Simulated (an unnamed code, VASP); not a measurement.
# One calculation of MgSe, two programs

```
CELL_PARAMETERS angstrom
0.00000 2.97354 2.97354
2.97354 0.00000 2.97354
2.97354 2.97354 0.00000
ATOMIC_POSITIONS crystal
Mg 0.00000 0.00000 0.00000
Se 0.25000 0.25000 0.25000
```

Alike in both runs: task single point; functional r2SCAN; k mesh 6 × 6 × 6; no spin polarisation.

```csv
,VASP,unnamed code
version,VASP 6.6.1,unnamed code
potentials or method,"VASP PAW PBE potentials, release 64 (Mg, Se)","plane waves, PAW"
plane-wave cutoff (eV),660,500
occupations,"gaussian, width 0.01 eV",fixed
valence electrons in the cell,8,26
```

The unnamed code gave:

- gap on the k mesh at the Fermi level (eV): 3.33

Task: What did VASP give for the same quantities?

Result: gap on the k mesh at the Fermi level (eV): 3.32.

VASP's potentials were made for PBE, not for r2SCAN. VASP's potentials hold 8 valence electrons a cell and the unnamed code's 26, so a difference there can come from the potentials and not from the codes.

Run times:

- unnamed code: 7.3 s of wall time on 4 threads of an Arm Neoverse V1, started by `dft run input.yaml --threads 4 --pin off --max-ram 3686MiB --backend cpu --events-out ev --progress --plain --runs-dir out`.

Each time is that of a single run on a shared host, so it is rough. A time includes anything else that the run computed. The unnamed code was a development build. These times show the scale of the cost.
